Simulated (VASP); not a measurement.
# ZnS (P6_3mc) in VASP: further runs

ZnS is run at these levels: PBE; tasks: relaxation of the atoms, single point.

All numbers are computed with VASP 6.6.1; they aren't measurements. Logs are shortened: lines on timing, memory, paths and dates and some standing lists are left out, and cuts for length are marked.

## (1) The cell of the first run

Symmetry: P6_3mc, No. 186, hexagonal system. Conventional cell: a = 3.959 Å, b = 3.959 Å, c = 6.494 Å, α = 90.00°, β = 90.00°, γ = 120.00°. Within 3.2 Å of Zn (site symmetry 3m) lie 4 S at 2.43 Å. S (site symmetry 3m) has 4 Zn at 2.43 Å within 3.2 Å.

## (2) Relaxation of the atoms, PBE (equal strain along all axes, cell held: +3.0 %)

INCAR reads:

```
  PREC = Accurate
  ENCUT = 520
  EDIFF = 1E-7
  ISMEAR = 0
  SIGMA = 0.02
  LREAL = False
  LASPH = True
  NELM = 80
  ALGO = Normal
  ISIF = 2
  LWAVE = False
  LCHARG = False
  GGA = PE
  IBRION = 2
  NSW = 60
  EDIFFG = -0.008
```

KPOINTS reads:

```
regular mesh
0
Gamma
  12 12 4
```

POSCAR reads:

```
ZnS
1.0
    3.9593889383      0.0000000000      0.0000000000
   -1.9796944692      3.4289314041      0.0000000000
    0.0000000000      0.0000000000      6.4937823448
Zn S
2 2
Direct
    0.3333333333      0.6666666667      0.0000493269
    0.6666666667      0.3333333333      0.5000493269
    0.3333333333      0.6666666667      0.3749506731
    0.6666666667      0.3333333333      0.8749506731
```

Potentials or basis: VASP PAW PBE potentials, release 64 (Zn, S).

Started as:

```sh
$ cat potpaw_PBE.64/Zn/POTCAR potpaw_PBE.64/S/POTCAR > POTCAR
$ mpirun -np 1 vasp_std > vasp.out
```

OUTCAR:

```text
PREC = Accurate
   ENCUT = 520
   EDIFF = 1E-7
   ISMEAR = 0
   LREAL = False
   LASPH = True
   NELM = 80
   ISIF = 2
   GGA = PE
   IBRION = 2
   NSW = 60
   EDIFFG = -0.008

 ion  position               nearest neighbor table
   1  0.333  0.667  0.000-   4 2.43   4 2.43   4 2.43   3 2.43
   2  0.667  0.333  0.500-   3 2.43   3 2.43   3 2.43   4 2.43
   3  0.333  0.667  0.375-   2 2.43   2 2.43   2 2.43   1 2.43
   4  0.667  0.333  0.875-   1 2.43   1 2.43   1 2.43   2 2.43

  LATTYP: Found a hexagonal cell.
 ALAT       =     3.9593889383
 C/A-ratio  =     1.6400971074

  Lattice vectors:

 A1 = (   3.9593889383,   0.0000000000,   0.0000000000)
 A2 = (  -1.9796944692,   3.4289314041,   0.0000000000)
 A3 = (   0.0000000000,   0.0000000000,   6.4937823448)

Analysis of symmetry for initial positions (statically):
=====================================================================
 Subroutine PRICEL returns:
 Original cell was already a primitive cell.

 Routine SETGRP: Setting up the symmetry group for a
 hexagonal supercell.

 Subroutine GETGRP returns: Found 12 space group operations
 (whereof  6 operations were pure point group operations)
 out of a pool of 24 trial point group operations.

The static configuration has the point symmetry C_3v.
 The point group associated with its full space group is C_6v.

Analysis of symmetry for dynamics (positions and initial velocities):
=====================================================================
 Subroutine PRICEL returns:
 Original cell was already a primitive cell.

 Routine SETGRP: Setting up the symmetry group for a
 hexagonal supercell.

 Subroutine GETGRP returns: Found 12 space group operations
 (whereof  6 operations were pure point group operations)
 out of a pool of 24 trial point group operations.

The dynamic configuration has the point symmetry C_3v.
 The point group associated with its full space group is C_6v.

 Subroutine INISYM returns: Found 12 space group operations
 (whereof  6 operations are pure point group operations),
 and found     1 'primitive' translations

----------------------------------------------------------------------------------------

                                     Primitive cell

  volume of cell :      88.1627

  direct lattice vectors                    reciprocal lattice vectors
     3.959388938  0.000000000  0.000000000     0.252564225  0.145818023  0.000000000
    -1.979694469  3.428931404  0.000000000     0.000000000  0.291636047  0.000000000
     0.000000000  0.000000000  6.493782345     0.000000000  0.000000000  0.153993458

  length of vectors
     3.959388938  3.959388938  6.493782345     0.291636047  0.291636047  0.153993458

  position of ions in fractional coordinates (direct lattice)
     0.333333333  0.666666667  0.000049327
     0.666666667  0.333333333  0.500049327
     0.333333333  0.666666667  0.374950673
     0.666666667  0.333333333  0.874950673

  ion indices of the primitive-cell ions
   primitive index   ion index
                 1           1
                 2           2
                 3           3
                 4           4

----------------------------------------------------------------------------------------

 KPOINTS: regular mesh

Automatic generation of k-mesh.
 Grid dimensions read from file:
 generate k-points for:   12   12    4

 Generating k-lattice:

  Cartesian coordinates                     Fractional coordinates (reciprocal lattice)
     0.021047019  0.012151502  0.000000000     0.083333333  0.000000000  0.000000000
     0.000000000  0.024303004  0.000000000     0.000000000  0.083333333  0.000000000
     0.000000000  0.000000000  0.038498365     0.000000000  0.000000000  0.250000000

  Length of vectors
     0.024303004  0.024303004  0.038498365

  Shift w.r.t. Gamma in fractional coordinates (k-lattice)
     0.000000000  0.000000000  0.000000000

 Subroutine IBZKPT returns following result:
 ===========================================

 Found     57 irreducible k-points:

 Following reciprocal coordinates:
            Coordinates               Weight
  0.000000  0.000000  0.000000      1.000000
  0.083333 -0.000000  0.000000      6.000000
  0.166667 -0.000000  0.000000      6.000000
  0.250000  0.000000  0.000000      6.000000
  0.333333  0.000000  0.000000      6.000000
  0.416667  0.000000  0.000000      6.000000
[... 16 lines left out ...]
  0.250000  0.000000  0.250000     12.000000
  0.333333  0.000000  0.250000     12.000000
 [... further k-points ...]
   k-points           NKPTS =     57   k-points in BZ     NKDIM =     57   number of bands    NBANDS=     22
   number of dos      NEDOS =    301   number of ions     NIONS =      4
   total plane-waves  NPLWV =  43200
   dimension x,y,z NGX =    30 NGY =   30 NGZ =   48
   dimension x,y,z NGXF=    60 NGYF=   60 NGZF=   96
   ions per type =               2   2
   NGX,Y,Z   is equivalent  to a cutoff of  12.60, 12.60, 12.29 a.u.
   NGXF,Y,Z  is equivalent  to a cutoff of  25.19, 25.19, 24.58 a.u.
 SYSTEM =  unknown system
   PREC   = accura    normal or accurate (medium, high low for compatibility)
   ISTART =      0    job   : 0-new  1-cont  2-samecut
   ICHARG =      2    charge: 1-file 2-atom 10-const
   ISPIN  =      1    spin polarized calculation?
   LNONCOLLINEAR =      F non collinear calculations
   LSORBIT =      F    spin-orbit coupling
   LASPH  =      T    aspherical Exc in radial PAW
   ENCUT  =  520.0 eV  38.22 Ry    6.18 a.u.   7.36  7.36 12.07*2*pi/ulx,y,z
   NELM   =     80;   NELMIN=  2; NELMDL= -5     # of ELM steps
   EDIFF  = 0.1E-06   stopping-criterion for ELM
   LREAL  =      F    real-space projection
   EDIFFG = -.8E-02   stopping-criterion for IOM
   NSW    =     60    number of steps for IOM
   IBRION =      2    ionic relax: 0-MD 1-quasi-New 2-CG
   NFREE  =      1    steps in history (QN), initial steepest desc. (CG)
   ISIF   =      2    stress and relaxation
   ISYM   =      2    0-nonsym 1-usesym 2-fastsym
   POTIM  = 0.5000    time-step for ionic-motion
   TEBEG  =    0.0;   TEEND  =   0.0 temperature during run
   PSTRESS=    0.0 pullay stress
   NELECT =      36.0000    total number of electrons
   NUPDOWN=      -1.0000    fix difference up-down
   EMIN   =  10.00;   EMAX   =-10.00  energy-range for DOS
   EFERMI =   0.00;   METHOD = LEGACY
   ISMEAR =     0;   SIGMA  =   0.02  broadening in eV -4-tet -1-fermi 0-gaus
   EFERMI_NEDOS =   21; number of points for ismear=-14 and -15
   IALGO  =     38    algorithm
   IMIX   =      4    mixing-type and parameters
     AMIX     =   0.40;   BMIX     =  1.00
     AMIX_MAG =   1.60;   BMIX_MAG =  1.00
  volume/ion in A,a.u.               =      22.04       148.74
  Fermi-wavevector in a.u.,A,eV,Ry     =   1.214546  2.295160 20.070265  1.475123
  Thomas-Fermi vector in A             =   2.349963
   LORBIT       =      0    0 simple, 1 ext, 2 COOP (PROOUT), +10 PAW based schemes
   GGA     = PE    functional components
   LHFCALC =     F    Hartree Fock is set to
   AEXX    =    0.0000 exact exchange contribution
   IVDW    =     0    specifies the selected vdW correction
   LEPSILON=     F    determine dielectric tensor
   LRPA    =     F    only Hartree local field effects (RPA)
 conjugate gradient relaxation of ions
 non-spin polarized calculation
 Gauss-broadening in eV      SIGMA  =   0.02
  energy-cutoff  :      520.00
  volume of cell :       88.16
 maximum number of plane-waves:      2406
 NGX is ok and might be reduce to    30

 number of electron      35.9999971 magnetization

 Free energy of the ion-electron system (eV)
  ---------------------------------------------------
  ext. energy  EPLUGINS =         0.00000000
  ---------------------------------------------------
  free energy    TOTEN  =       -13.57500435 eV

  energy without entropy =      -13.57500435  energy(sigma->0) =      -13.57500435

 E-fermi :   1.2817     XC(G=0):  -9.1121

 val. band max:        1.1569042607   @ k =   0.0000   0.0000   0.0000
 cond. band min:       2.8559846990   @ k =   0.0000   0.0000   0.0000
 fundamental gap:      1.6990804382
 Fermi energy:         1.2817486956

 k-point     1 :       0.0000    0.0000    0.0000
  band No.  band energies     occupation
      1     -11.2955      2.00000
      2     -10.5560      2.00000
      3      -4.8136      2.00000
      4      -4.8067      2.00000
      5      -4.8067      2.00000
      6      -4.7425      2.00000
[... 14 lines left out ...]
     21       7.5200      0.00000
     22       7.5201      0.00000

 k-point     2 :       0.0833   -0.0000    0.0000
  band No.  band energies     occupation
      1     -11.2570      2.00000
      2     -10.5348      2.00000
      3      -4.8108      2.00000
      4      -4.8016      2.00000
      5      -4.7992      2.00000
      6      -4.7373      2.00000
[... 14 lines left out ...]
     21       7.2921      0.00000
     22       7.6416      0.00000

 k-point     3 :       0.1667   -0.0000    0.0000
  band No.  band energies     occupation
      1     -11.1473      2.00000
      2     -10.4775      2.00000
      3      -4.8053      2.00000
      4      -4.7837      2.00000
      5      -4.7798      2.00000
      6      -4.7181      2.00000
[... 14 lines left out ...]
     21       6.9616      0.00000
     22       7.9275      0.00000
[... 476 lines left out ...]
 k-point    23 :       0.2500    0.0000    0.2500
  band No.  band energies     occupation
      1     -10.9048      2.00000
      2     -10.4945      2.00000
      3      -4.7948      2.00000
      4      -4.7579      2.00000
      5      -4.7441      2.00000
      6      -4.6866      2.00000
[... 14 lines left out ...]
     21       6.9604      0.00000
     22       7.1325      0.00000

 k-point    24 :       0.3333    0.0000    0.2500
  band No.  band energies     occupation
      1     -10.7324      2.00000
      2     -10.4077      2.00000
      3      -4.7828      2.00000
      4      -4.7296      2.00000
      5      -4.7213      2.00000
      6      -4.6380      2.00000
[... 14 lines left out ...]
     21       6.8738      0.00000
     22       7.0703      0.00000

 [... further k-points ...]

------------------------ aborting loop because EDIFF is reached ----------------------------------------

  FORCE on cell =-STRESS in cart. coord.  units (eV):
  Direction    XX          YY          ZZ          XY          YZ          ZX
  --------------------------------------------------------------------------------------
  -------------------------------------------------------------------------------------
  Total       -2.6793554     -2.6793554     -2.7527612      0.0000000      0.0000000      0.0000000
  in kB      -48.6918424    -48.6918424    -50.0258452      0.0000000      0.0000000      0.0000000
  external PRESSURE =     -49.1365100 kB  Pullay stress =       0.0000000 kB

 VOLUME and BASIS-vectors are now :
 -----------------------------------------------------------------------------
  energy-cutoff  :      520.00
  volume of cell :       88.16
      direct lattice vectors                 reciprocal lattice vectors
     3.959388938  0.000000000  0.000000000     0.252564225  0.145818023  0.000000000
    -1.979694469  3.428931404  0.000000000     0.000000000  0.291636047  0.000000000
     0.000000000  0.000000000  6.493782345     0.000000000  0.000000000  0.153993458

 POSITION                                       TOTAL-FORCE (eV/Angst)
 -----------------------------------------------------------------------------------
     -0.00000      2.28595      0.00032         0.000000      0.000000     -0.005330
      1.97969      1.14298      3.24721        -0.000000     -0.000000     -0.005330
     -0.00000      2.28595      2.43485        -0.000000     -0.000000      0.005330
      1.97969      1.14298      5.68174         0.000000      0.000000      0.005330
 -----------------------------------------------------------------------------------
    total drift:                               -0.000001     -0.000001     -0.000621

  FREE ENERGIE OF THE ION-ELECTRON SYSTEM (eV)
  ---------------------------------------------------
  free  energy   TOTEN  =       -13.5750043452 eV

  energy  without entropy=      -13.5750043452  energy(sigma->0) =      -13.57500435

 reached required accuracy - stopping structural energy minimisation
```

It took 2.5 min on 1 thread of Intel Xeon Platinum 8259CL at 2.50GHz (Skylake/Cascade Lake), shared host; peak memory 0.25 GiB.

What came out:

| Property | Result |
| --- | --- |
| Free energy | -13.5750 eV |
| Pressure after relaxing | -4.9 GPa |
| Largest force after relaxing | 0.005 eV/Å |
| Band gap on the k mesh | 1.70 eV |

Forces on the atoms (eV/Å):
```
Zn   0.000  0.000 -0.005
Zn   0.000  0.000 -0.005
S    0.000  0.000  0.005
S    0.000  0.000  0.005
```

Stress tensor (GPa, compression positive):
```
-4.87  0.00  0.00
 0.00 -4.87  0.00
 0.00  0.00 -5.00
```

Final structure:
```
CELL_PARAMETERS angstrom
3.95939 0.00000 0.00000
-1.97969 3.42893 0.00000
0.00000 0.00000 6.49378
ATOMIC_POSITIONS crystal
Zn 0.33333 0.66667 0.00005
Zn 0.66667 0.33333 0.50005
S 0.33333 0.66667 0.37495
S 0.66667 0.33333 0.87495
```

Levels at points of the mesh, in eV from the valence-band top:
```csv
k point,band 16,band 17,band 18,band 19,band 20,band 21
"(0.00, 0.00, 0.00)",-0.06,0.00,0.00,1.70,2.89,6.36
"(0.50, 0.00, 0.00)",-1.85,-1.37,-0.73,3.71,3.92,5.19
"(0.00, 0.00, 0.50)",-0.38,-0.38,-0.38,3.20,3.20,6.55
"(0.50, 0.00, 0.50)",-1.36,-1.33,-1.33,3.48,3.48,5.27
```

Caveat: the cell differs from its parent crystal (equal strain along all axes, cell held: +3.0 %); the relaxation stopped at its first step, so nothing moved. A k mesh can miss the band edges.

## (3) Single point, PBE

INCAR reads:

```
SYSTEM = ZnS
PREC = Accurate
ENCUT = 520
EDIFF = 1E-6
ISMEAR = 0
SIGMA = 0.01
LREAL = Auto
LASPH = .TRUE.
NELM = 60
ALGO = Normal
ISIF = 2
LWAVE = .FALSE.
LCHARG = .FALSE.
GGA = PE
NBANDS = 186
```

KPOINTS reads:

```
Automatic mesh
0
Gamma
  2 2 2
  0.5 0.5 0.5
```

POSCAR reads:

```
ZnS
1.0
   -0.0000000001     -6.6581192391      6.3046430566
    5.7661004025      3.3290596195      6.3046430566
   -5.7661004025      3.3290596196      6.3046430566
Zn S
18 18
Direct
    0.4445333357      0.1112000024      0.4445333357
    0.1112000024      0.1112000024      0.7778666690
    0.4445333357      0.4445333357      0.1112000024
    0.7778666690      0.1112000024      0.1112000024
    0.1112000024      0.4445333357      0.4445333357
    0.4445333357      0.7778666690      0.7778666690
    0.7778666690      0.4445333357      0.7778666690
    0.1112000024      0.7778666690      0.1112000024
    0.7778666690      0.7778666690      0.4445333357
    0.7223111135      0.3889777801      0.3889777801
    0.3889777801      0.3889777801      0.7223111135
    0.7223111135      0.7223111135      0.0556444468
    0.0556444468      0.3889777801      0.0556444468
    0.3889777801      0.7223111135      0.3889777801
    0.7223111135      0.0556444468      0.7223111135
    0.0556444468      0.7223111135      0.7223111135
    0.3889777801      0.0556444468      0.0556444468
    0.0556444468      0.0556444468      0.3889777801
    0.5693555532      0.2360222199      0.5693555532
    0.2360222199      0.2360222199      0.9026888865
    0.5693555532      0.5693555532      0.2360222199
    0.9026888865      0.2360222199      0.2360222199
    0.2360222199      0.5693555532      0.5693555532
    0.5693555532      0.9026888865      0.9026888865
    0.9026888865      0.5693555532      0.9026888865
    0.2360222199      0.9026888865      0.2360222199
    0.9026888865      0.9026888865      0.5693555532
    0.8471333310      0.5137999976      0.5137999976
    0.5137999976      0.5137999976      0.8471333310
    0.8471333310      0.8471333310      0.1804666643
    0.1804666643      0.5137999976      0.1804666643
    0.5137999976      0.8471333310      0.5137999976
    0.8471333310      0.1804666643      0.8471333310
    0.1804666643      0.8471333310      0.8471333310
    0.5137999976      0.1804666643      0.1804666643
    0.1804666643      0.1804666643      0.5137999976
```

Potentials or basis: VASP PAW PBE potentials, release 64 (Zn, S).

Started as:

```sh
$ cat potpaw_PBE.64/Zn/POTCAR potpaw_PBE.64/S/POTCAR > POTCAR
$ mpirun -np 1 vasp_std > vasp.out
```

Run time: 7.4 min. Hardware: 1 thread of Intel Xeon 6975P-C (Granite Rapids), shared host; peak memory 0.75 GiB.

It converged, with:

```
Free energy            : -123.2409 eV
Pressure               : 0.1 GPa
Band gap on the k mesh : 3.12 eV
```

Levels at points of the mesh, in eV from the valence-band top:
```tsv
k point	band 158	band 159	band 160	band 161	band 162	band 163	band 164	band 165	band 166	band 167
(0.25, 0.25, 0.25)	-0.53	-0.53	-0.53	0.00	0.00	3.12	3.34	3.82	3.82	3.82
```

Caveat: a shifted mesh leaves out Γ, where band edges can lie. A k mesh can miss the band edges.
